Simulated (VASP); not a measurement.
# Al4Si2HO9F3 (P2_1) in VASP: electric field gradients with r2SCAN

Aim: the electric field gradients of Al4Si2HO9F3 with r2SCAN.

Everything below comes from runs of VASP 6.6.1. Logs are shortened: lines on timing, memory, paths and dates and some standing lists are left out, and cuts for length are marked.

### 1 The cell of the first run

It takes space group P2_1 (No. 4, monoclinic). The conventional cell has a = 8.491 Å, b = 4.722 Å, c = 8.929 Å, α = 90.00°, β = 90.02°, γ = 90.00°. Al (site symmetry 1) has 2 F at 1.82 Å and 4 O at 1.90 to 1.92 Å within 2.4 Å. Al (site symmetry 1) has 2 F at 1.81 to 1.82 Å and 4 O at 1.91 to 1.92 Å within 2.4 Å. Al (site symmetry 1) has 6 O at 1.83 to 1.97 Å and 2 H at 2.34 to 2.37 Å within 2.4 Å. Al (site symmetry 1) has 2 F at 1.83 to 1.84 Å and 4 O at 1.90 to 1.94 Å within 2.4 Å. Within 2.2 Å of Si (site symmetry 1) lie 4 O at 1.65 to 1.67 Å. Si (site symmetry 1) has 4 O at 1.66 Å within 2.2 Å. H (site symmetry 1) has 1 O at 0.97 Å within 1.3 Å. O (site symmetry 1) has 1 Si at 1.67 Å and 2 Al at 1.94 to 1.97 Å and 1 H at 2.20 Å within 2.2 Å.

### 2 Electric field gradients, r2SCAN

Contents of POSCAR:

```
Al4Si2HO9F3
1.0
    8.4910112472      0.0000000000      0.0000000000
    0.0000000000      4.7216480000      0.0000000000
   -0.0038625987      0.0000000000      8.9286093279
Al Si H O F
8 4 2 18 6
Direct
    0.5829620000      0.0976200000      0.8815800000
    0.9178380000      0.0962900000      0.8809370000
    0.9205550000      0.4025460000      0.3826830000
    0.5829540000      0.4053290000      0.3791560000
    0.4170380000      0.5976200000      0.1184200000
    0.0821620000      0.5962900000      0.1190630000
    0.0794450000      0.9025460000      0.6173170000
    0.4170460000      0.9053290000      0.6208440000
    0.2508360000      0.1004940000      0.3067850000
    0.2506380000      0.3973130000      0.8106630000
    0.7491640000      0.6004940000      0.6932150000
    0.7493620000      0.8973130000      0.1893370000
    0.1669530000      0.4918130000      0.4970350000
    0.8330470000      0.9918130000      0.5029650000
    0.2520900000      0.0519500000      0.4925340000
    0.9333920000      0.0897680000      0.5029250000
    0.7475320000      0.2019080000      0.2822290000
    0.0949290000      0.2053500000      0.7629430000
    0.4081030000      0.2093280000      0.7616120000
    0.0943820000      0.2872020000      0.2562450000
    0.4080370000      0.2909370000      0.2601250000
    0.7490310000      0.2946250000      0.7824550000
    0.2505580000      0.4633020000      0.9933230000
    0.7479100000      0.5519500000      0.5074660000
    0.0666080000      0.5897680000      0.4970750000
    0.2524680000      0.7019080000      0.7177710000
    0.5918970000      0.7093280000      0.2383880000
    0.9050710000      0.7053500000      0.2370570000
    0.5919630000      0.7909370000      0.7398750000
    0.9056180000      0.7872020000      0.7437550000
    0.2509690000      0.7946250000      0.2175450000
    0.7494420000      0.9633020000      0.0066770000
    0.5583180000      0.0989630000      0.5026350000
    0.5558250000      0.4062100000      0.0004270000
    0.9445280000      0.4040500000      0.9996590000
    0.4416820000      0.5989630000      0.4973650000
    0.0554720000      0.9040500000      0.0003410000
    0.4441750000      0.9062100000      0.9995730000
```

Contents of INCAR.step1:

```
PREC = Accurate
ENCUT = 520
ISMEAR = -1
SIGMA = 0.02
LREAL = Auto
LASPH = True
NELM = 100
NBANDS = 121
GGA = PE
ALGO = Normal
EDIFF = 1E-4
LWAVE = True
LCHARG = False
LUSENCCL = False
```

Contents of INCAR.step2:

```
PREC = Accurate
ENCUT = 520
EDIFF = 1E-8
ISMEAR = -1
SIGMA = 0.02
LREAL = Auto
LASPH = True
NELM = 100
ALGO = Normal
ISIF = 2
LWAVE = False
LCHARG = False
METAGGA = R2SCAN
LMIXTAU = True
LEFG = True
NBANDS = 121
ISTART = 1
LUSENCCL = False
```

Contents of KPOINTS:

```
regular mesh
0
Gamma
  3 5 3
```

Potentials or basis: VASP PAW PBE potentials, release 64 (Al, Si, H, O, F).

Command:

```bash
$ cat potpaw_PBE.64/Al/POTCAR potpaw_PBE.64/Si/POTCAR potpaw_PBE.64/H/POTCAR potpaw_PBE.64/O/POTCAR potpaw_PBE.64/F/POTCAR > POTCAR
$ cp INCAR.step1 INCAR
$ mpirun -np 1 vasp_std > vasp.out
$ cp INCAR.step2 INCAR
$ mpirun -np 1 vasp_std > vasp.out
```

OUTCAR:

```text
PREC = Accurate
   ENCUT = 520
   EDIFF = 1E-8
   ISMEAR = -1
   LREAL = Auto
   LASPH = True
   NELM = 100
   ISIF = 2
   METAGGA = R2SCAN
   ISTART = 1

 ion  position               nearest neighbor table
   1  0.583  0.098  0.882-  34 1.82  38 1.82  19 1.90  22 1.91  32 1.91  29 1.92   2 2.84   8 2.87
                            11 3.21  10 3.22  12 3.23  11 3.23
   2  0.918  0.096  0.881-  35 1.81  37 1.82  18 1.91  30 1.91  32 1.92  22 1.92   1 2.84   7 2.87
                            11 3.22  10 3.22  12 3.24  11 3.24
   3  0.921  0.403  0.383-  16 1.83  25 1.83  20 1.94  28 1.94  17 1.96  24 1.97   4 2.87   6 2.87
                             9 3.22  12 3.25
   4  0.583  0.405  0.379-  33 1.83  36 1.84  17 1.90  21 1.90  27 1.91  24 1.94   3 2.87   5 2.87
                            12 3.20   9 3.23
   5  0.417  0.598  0.118-  38 1.82  34 1.82  27 1.90  31 1.91  23 1.91  21 1.92   6 2.84   4 2.87
                             9 3.21  12 3.22  10 3.23   9 3.23
   6  0.082  0.596  0.119-  37 1.81  35 1.82  28 1.91  20 1.91  23 1.92  31 1.92   5 2.84   3 2.87
                             9 3.22  12 3.22  10 3.24   9 3.24
   7  0.079  0.903  0.617-  25 1.83  16 1.83  30 1.94  18 1.94  26 1.96  15 1.97   8 2.87   2 2.87
                            11 3.22  10 3.25
   8  0.417  0.905  0.621-  36 1.83  33 1.84  26 1.90  29 1.90  19 1.91  15 1.94   7 2.87   1 2.87
                            10 3.20  11 3.23
   9  0.251  0.100  0.307-  31 1.65  20 1.66  21 1.66  15 1.67   5 3.21   6 3.22   3 3.22   4 3.23
                             5 3.23   6 3.24
  10  0.251  0.397  0.811-  18 1.66  26 1.66  23 1.66  19 1.66   8 3.20   1 3.22   2 3.22   5 3.23
                             6 3.24   7 3.25
  11  0.749  0.600  0.693-  22 1.65  30 1.66  29 1.66  24 1.67   1 3.21   2 3.22   7 3.22   8 3.23
                             1 3.23   2 3.24
  12  0.749  0.897  0.189-  28 1.66  17 1.66  32 1.66  27 1.66   4 3.20   5 3.22   6 3.22   1 3.23
                             2 3.24   3 3.25
  13  0.167  0.492  0.497-  25 0.97
  14  0.833  0.992  0.503-  16 0.97
  15  0.252  0.052  0.493-   9 1.67   8 1.94   7 1.97
  16  0.933  0.090  0.503-  14 0.97   3 1.83   7 1.83
  17  0.748  0.202  0.282-  12 1.66   4 1.90   3 1.96
  18  0.095  0.205  0.763-  10 1.66   2 1.91   7 1.94
  19  0.408  0.209  0.762-  10 1.66   1 1.90   8 1.91
  20  0.094  0.287  0.256-   9 1.66   6 1.91   3 1.94
[... 10 lines left out ...]
  31  0.251  0.795  0.218-   9 1.65   5 1.91   6 1.92
  32  0.749  0.963  0.007-  12 1.66   1 1.91   2 1.92
  33  0.558  0.099  0.503-   4 1.83   8 1.84
  34  0.556  0.406  0.000-   1 1.82   5 1.82
  35  0.945  0.404  1.000-   2 1.81   6 1.82
  36  0.442  0.599  0.497-   8 1.83   4 1.84
  37  0.055  0.904  0.000-   6 1.81   2 1.82
  38  0.444  0.906  1.000-   5 1.82   1 1.82

  LATTYP: Found a simple monoclinic cell.
[... 1927 lines left out ...]
  Total      -15.8246996    -15.0119385    -15.0254375      0.0000000      0.0000000      0.0880936
  in kB      -70.8286906    -67.1909085    -67.2513280      0.0000000      0.0000000      0.3942920
  external PRESSURE =     -68.4236424 kB  Pullay stress =       0.0000000 kB

 VOLUME and BASIS-vectors are now :
 -----------------------------------------------------------------------------
  energy-cutoff  :      520.00
  volume of cell :      357.96
      direct lattice vectors                 reciprocal lattice vectors
     8.491011247  0.000000000  0.000000000     0.117771602 -0.000000000  0.000050949
     0.000000000  4.721648000  0.000000000     0.000000000  0.211790460 -0.000000000
    -0.003862599  0.000000000  8.928609328     0.000000000  0.000000000  0.111999525

 POSITION                                       TOTAL-FORCE (eV/Angst)
 -----------------------------------------------------------------------------------
      4.94653      0.46093      7.87128        -0.044199     -0.004022      0.048944
      7.78997      0.45465      7.86554         0.047577     -0.014331      0.061324
      7.81496      1.90068      3.41683         0.007940     -0.003671      0.008723
      4.94840      1.91382      3.38534        -0.039325      0.009455      0.053222
      3.54062      2.82175      1.05733         0.044199     -0.004022     -0.048944
      0.69718      2.81547      1.06307        -0.047577     -0.014331     -0.061324
[... 30 lines left out ...]
      0.47101      4.26861      0.00304        -0.127414     -0.104153     -0.010016
      3.76763      4.27880      8.92480         0.131246     -0.103974     -0.019174
 -----------------------------------------------------------------------------------
    total drift:                                0.000000      0.021865      0.000003

  FREE ENERGIE OF THE ION-ELECTRON SYSTEM (eV)
  ---------------------------------------------------
  free  energy   TOTEN  =      -343.9562133521 eV

  energy  without entropy=     -343.9562133521  energy(sigma->0) =     -343.95621335

 Electric field gradients (V/A^2)
---------------------------------------------------------------------
 ion       V_xx      V_yy      V_zz      V_xy      V_xz      V_yz
---------------------------------------------------------------------
   1      -4.092     3.806     0.285    -0.402    -2.869    -0.130
   2      -2.595     1.871     0.724    -0.656     2.341    -3.364
   3       3.487    -4.173     0.686    -8.300    -8.031     9.190
   4      -2.578     2.261     0.317     0.941    -2.258     1.408
   5      -4.092     3.806     0.285     0.402    -2.869     0.130
   6      -2.595     1.871     0.724     0.656     2.341     3.364
[... 30 lines left out ...]
  37     -22.259    20.727     1.532   -38.716    39.635   -68.300
  38     -22.129    20.897     1.233    38.236   -39.717   -67.407
---------------------------------------------------------------------

 Electric field gradients after diagonalization (V/A^2)
 (convention: |V_zz| > |V_xx| > |V_yy|)
----------------------------------------------------------------------
 ion       V_xx      V_yy      V_zz     asymmetry (V_yy - V_xx)/ V_zz
----------------------------------------------------------------------
   1       3.827     1.703    -5.530       0.384
   2      -4.032    -1.212     5.244       0.538
   3     -11.587    -5.703    17.290       0.340
   4       3.012     1.157    -4.169       0.445
   5       3.827     1.703    -5.530       0.384
   6      -4.032    -1.212     5.244       0.538
[... 30 lines left out ...]
  37     -59.195   -45.038   104.233       0.136
  38     -58.768   -44.486   103.254       0.138
----------------------------------------------------------------------

           NMR quadrupolar parameters

 Cq : quadrupolar parameter    Cq=e*Q*V_zz/h
 eta: asymmetry parameters     (V_yy - V_xx)/ V_zz
 Q  : nuclear electric quadrupole moment in mb (millibarn)
----------------------------------------------------------------------
 ion       Cq(MHz)       eta       Q (mb)
----------------------------------------------------------------------
   1      -0.013       0.384       1.000
   2       0.013       0.538       1.000
   3       0.042       0.340       1.000
   4      -0.010       0.445       1.000
   5      -0.013       0.384       1.000
   6       0.013       0.538       1.000
[... 30 lines left out ...]
  37       0.252       0.136       1.000
  38       0.250       0.138       1.000
----------------------------------------------------------------------
```

OSZICAR.step1:

```text
N       E                     dE             d eps       ncg     rms          rms(c)
DAV:   1     0.113101358280E+04    0.11310E+04   -0.10518E+05  3630   0.152E+03
DAV:   2    -0.224219816602E+03   -0.13552E+04   -0.13233E+04  4358   0.341E+02
DAV:   3    -0.297320988815E+03   -0.73101E+02   -0.72730E+02  4276   0.835E+01
DAV:   4    -0.298209258979E+03   -0.88827E+00   -0.88571E+00  4252   0.101E+01
DAV:   5    -0.298223702013E+03   -0.14443E-01   -0.14428E-01  4188   0.124E+00    0.374E+01
DAV:   6    -0.268840860696E+03    0.29383E+02   -0.12015E+02  4132   0.322E+01    0.158E+01
DAV:   7    -0.269070280567E+03   -0.22942E+00   -0.37970E+00  4100   0.592E+00    0.698E+00
DAV:   8    -0.269102429190E+03   -0.32149E-01   -0.33067E-01  4236   0.267E+00    0.303E+00
DAV:   9    -0.269142878363E+03   -0.40449E-01   -0.73952E-02  4052   0.135E+00    0.578E-01
DAV:  10    -0.269150739840E+03   -0.78615E-02   -0.39519E-02  4252   0.831E-01    0.351E-01
DAV:  11    -0.269151077712E+03   -0.33787E-03   -0.40167E-03  4356   0.320E-01    0.144E-01
DAV:  12    -0.269151549605E+03   -0.47189E-03   -0.15641E-03  3780   0.136E-01    0.486E-02
DAV:  13    -0.269151583696E+03   -0.34091E-04   -0.81801E-05  2724   0.519E-02
   1 F= -.26915158E+03 E0= -.26915158E+03  d E =-.400292E-10
```

It took 12 min on 1 × NVIDIA H100 80GB with 1 thread of AMD EPYC 7R13 (Zen 3), shared host; peak memory 1.8 GiB.

Results:

* Free energy: -343.9562 eV
* Pressure: -6.8 GPa
* Largest force: 0.268 eV/Å
* Band gap on the k mesh: 6.20 eV
* Largest electric field gradient by atom: Al -5.5, +5.2, +17.3, -4.2 (each value once); Si -10.4, +8.0 (each value once); H +40.6; O +76.7, +128.0, -76.7, -74.2, -72.0, +72.1, -70.6, -76.9, +76.6 (each value once); F +101.1, +103.3, +104.2 (each value once) V/Å²

Forces in eV/Å, atoms in the order of the input:
```
Al  -0.044 -0.004  0.049
Al   0.048 -0.014  0.061
Al   0.008 -0.004  0.009
Al  -0.039  0.009  0.053
Al   0.044 -0.004 -0.049
Al  -0.048 -0.014 -0.061
Al  -0.008 -0.004 -0.009
Al   0.039  0.009 -0.053
Si  -0.002 -0.023 -0.032
Si   0.002  0.015 -0.017
Si   0.002 -0.023  0.032
Si  -0.002  0.015  0.017
H   -0.246  0.071  0.079
H    0.246  0.071 -0.079
O   -0.002 -0.019 -0.134
O   -0.079 -0.021  0.012
O   -0.010 -0.144 -0.033
O    0.137  0.043  0.100
O   -0.150  0.033  0.098
O    0.152 -0.021  0.117
O   -0.155 -0.034  0.097
O   -0.003  0.160 -0.043
O    0.002  0.030 -0.143
O    0.002 -0.019  0.134
O    0.079 -0.021 -0.012
O    0.010 -0.144  0.033
O    0.150  0.033 -0.098
O   -0.137  0.043 -0.100
O    0.155 -0.034 -0.097
O   -0.152 -0.021 -0.117
O    0.003  0.160  0.043
O   -0.002  0.030  0.143
F   -0.134  0.130  0.031
F   -0.131 -0.104  0.019
F    0.127 -0.104  0.010
F    0.134  0.130 -0.031
F   -0.127 -0.104 -0.010
F    0.131 -0.104 -0.019
```

Electric field gradients, principal values (V/Å²):
```
 atom    least    middle  greatest (by size)
 1 Al    1.703     3.827              -5.530
 2 Al   -1.212    -4.032               5.244
 3 Al   -5.703   -11.587              17.290
 4 Al    1.157     3.012              -4.169
 5 Al    1.703     3.827              -5.530
 6 Al   -1.212    -4.032               5.244
 7 Al   -5.703   -11.587              17.290
 8 Al    1.157     3.012              -4.169
 9 Si    1.853     8.550             -10.403
10 Si   -1.063    -6.916               7.979
11 Si    1.853     8.550             -10.403
12 Si   -1.063    -6.916               7.979
 13 H  -18.125   -22.518              40.643
 14 H  -18.125   -22.518              40.643
 15 O  -12.917   -63.805              76.722
 16 O  -15.184  -112.838             128.022
 17 O    1.457    75.272             -76.729
 18 O    1.897    72.351             -74.249
 19 O    2.180    69.848             -72.029
 20 O   -1.747   -70.357              72.104
 21 O    1.209    69.438             -70.647
 22 O    5.455    71.415             -76.870
 23 O   -4.743   -71.882              76.624
 24 O  -12.917   -63.805              76.722
 25 O  -15.184  -112.838             128.022
 26 O    1.457    75.272             -76.729
 27 O    2.180    69.848             -72.029
 28 O    1.897    72.351             -74.249
 29 O    1.209    69.438             -70.647
 30 O   -1.747   -70.357              72.104
 31 O    5.455    71.415             -76.870
 32 O   -4.743   -71.882              76.624
 33 F  -39.695   -61.416             101.111
 34 F  -44.486   -58.768             103.254
 35 F  -45.038   -59.195             104.233
 36 F  -39.695   -61.416             101.111
 37 F  -45.038   -59.195             104.233
 38 F  -44.486   -58.768             103.254
```

Caveat: the cell stands under tension; without QUAD_EFG the Cq values of the log hold for a quadrupole moment of 1 mb, not for the nuclei; the PAW data sets were made with another functional, which shifts forces and pressure a little. A k mesh can miss the band edges.
